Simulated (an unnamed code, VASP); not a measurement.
**Sn2Ge3 in VASP and in the unnamed code**

Contents of INCAR:

```
PREC = Accurate ; ENCUT = 600
EDIFF = 1E-6 ; ISMEAR = 0
SIGMA = 0.1 ; LREAL = False
LASPH = True ; NELM = 60
ALGO = Normal ; ISIF = 3
LWAVE = False ; LCHARG = False
GGA = PE ; IBRION = 2
NSW = 100 ; EDIFFG = -0.01
```

Contents of KPOINTS:

```
regular mesh
0
Gamma
  8 8 6
```

File POSCAR:

```
Sn2Ge3
1.0
    4.2721661244      0.0000000000      0.0000000000
    0.0000000000      4.2721661244      0.0000000000
    0.0000000000      0.0000000000      6.9803823777
Sn Ge
2 3
Direct
    0.0000000000      0.5000000000      0.5796345215
    0.5000000000      0.0000000000      0.5796345215
    0.0000000000      0.5000000000      0.9913530102
    0.5000000000      0.0000000000      0.9913530102
    0.0000000000      0.0000000000      0.2172211665
```

Input for the unnamed code:

```yaml
crystal:
  lattice:
    - [4.2721661244, 0.0, 0.0]
    - [0.0, 4.2721661244, 0.0]
    - [0.0, 0.0, 6.9803823777]
  atoms:
    - { symbol: Sn, position: [0.0, 0.5, 0.5796345215] }
    - { symbol: Sn, position: [0.5, 0.0, 0.5796345215] }
    - { symbol: Ge, position: [0.0, 0.5, 0.9913530102] }
    - { symbol: Ge, position: [0.5, 0.0, 0.9913530102] }
    - { symbol: Ge, position: [0.0, 0.0, 0.2172211665] }
basis:
  ecutwfc: 420
kpoints:
  mp_grid: { grid: [8, 8, 6] }
hamiltonian:
  xc: pbe
scf:
  occupations: { method: gaussian, width: 0.1 }
output:
  forces: true
  stress: true
  eigenvalues: true
relax:
  adjacent_minimum: "off"
  f_tol: 0.01
  max_steps: 80
  cell: { stress_tol: 0.05 }
```

Alike in both runs: task relaxation of cell and atoms; functional PBE; k mesh 8 × 8 × 6; occupations gaussian, width 0.1 eV; no spin polarisation.

|  | VASP | unnamed code |
| --- | --- | --- |
| version | VASP 6.6.1 | unnamed code |
| potentials or method | VASP PAW PBE potentials, release 64 (Sn_d, Ge_d) | scalar-relativistic, plane waves, PAW |
| plane-wave cutoff (eV) | 600 | 420 |
| valence electrons in the cell | 70 | 70 |

```csv
,VASP,unnamed code,unnamed code less VASP
"gap on the k mesh at the Fermi level, each at its own relaxed structure (eV)",none,none,-
relaxed volume (Å³/atom),25.69,25.68,-0.006
relaxed length of the cell vector where the two differ most in proportion (Å),7.172,7.171,-0.0011
```

A gap of «none» marks a metal or a gap that the smearing closes.

Cost of the runs:

- unnamed code: 74 s of wall time on 1 thread of an Intel Xeon 6975P-C (Granite Rapids), started by `dft run input.yaml --threads 1 --pin off --max-ram 2560MiB --backend cpu --events-out ev --progress --plain --runs-dir out`.

Each run was timed once on a shared host, so it is rough. The unnamed code's time covers its whole relaxation, of 5 steps. The unnamed code was a development build. These times show the scale of the cost.
